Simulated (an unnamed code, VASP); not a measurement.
## Two plane-wave programs on La2YNi12B3

```
Y La Ni B
1.0
     2.48996   -4.31300   -6.92027
    -4.98048    0.00029   -6.92065
     2.48982    4.31334   -6.92053
Y La Ni B
2 4 24 6
Cartesian
  -0.0006 0.0017 -17.2994
  0.0000 0.0014 -3.4545
  -0.0002 0.0018 -10.3774
  -0.0005 0.0015 -6.9136
  -2.4919 -4.3110 -13.8378
  -0.0003 0.0010 -13.8418
  2.5174 0.0014 -11.7998
  -2.5155 0.0018 -11.7980
  -2.4875 0.0012 -4.8960
  1.2570 2.1800 -11.7969
  1.2431 2.1553 -4.8942
  -1.2593 -2.1799 -11.7984
  1.2433 -2.1528 -4.8958
  -1.2597 2.1827 -11.7989
  1.2572 -2.1768 -11.7979
  -1.2440 2.1557 -15.8594
  -1.2581 2.1798 -8.9565
  1.2585 -2.1790 -8.9544
  1.2590 2.1826 -8.9560
  -1.2443 -2.1522 -15.8599
  -1.2581 -2.1771 -8.9577
  2.5147 0.0016 -8.9565
  -2.5192 0.0013 -8.9554
  2.4866 0.0019 -15.8575
  2.4858 -1.4416 -13.8375
  2.4920 -1.4299 -6.9168
  -2.4855 -1.4402 -6.9173
  -2.4902 1.4349 -13.8374
  0.0034 -2.8712 -13.8373
  -0.0076 -2.8686 -6.9166
  -0.0006 2.9106 -10.3767
  2.5171 -1.4519 -10.3771
  -2.5192 -1.4526 -10.3778
  2.5181 1.4552 -10.3778
  -2.5180 1.4548 -10.3771
  0.0003 -2.9072 -10.3768
```

Alike in both runs: functional PBEsol; k mesh 3 × 3 × 3; occupations gaussian, width 0.05 eV; no spin polarisation.

The unnamed code relaxed the structure, and its values are those at the end. VASP's run is a single point on that final structure, the one shown.

```csv
,VASP,unnamed code
version,VASP 6.6.1,unnamed code
potentials or method,"VASP PAW PBE potentials, release 64 (Y_sv, La, Ni, B)","scalar-relativistic, plane waves, PAW"
plane-wave cutoff (eV),520,420
valence electrons in the cell,324,516
```

The unnamed code gave:

```
gap on the k mesh at the Fermi level (eV) : none
pressure (GPa)                            : 0.0
rms of the force components (eV/Å)        : 0.004
```

What did VASP give for the same quantities?

gap on the k mesh at the Fermi level (eV): none; pressure (GPa): 0.1; rms of the force components (eV/Å): 0.006.

VASP's potentials were made for PBE, not for PBEsol. A gap of «none» marks a metal or a gap that the smearing closes. VASP's potentials hold 324 valence electrons a cell and the unnamed code's 516, so a difference there can come from the potentials and not from the codes.

Neither program's run includes spin-orbit coupling.

How long it took:

|  | unnamed code | VASP |
| --- | --- | --- |
| wall time | 8.3 min | not given |
| run on | 8 threads | 4 cores (one MPI rank each) |
| processor | Arm Neoverse V1 | Intel Xeon Platinum 8375C (Ice Lake) |
| launch command | `dft run input.yaml --threads 8 --pin off --max-ram 14336MiB --backend cpu --events-out ev --progress --plain --runs-dir out` | `mpirun -np 4 vasp_std > vasp.out` |

Each time is that of a single run on a shared host, so it is rough. The unnamed code's time covers its whole relaxation, of 6 steps. The unnamed code was a development build. These times show the scale of the cost.
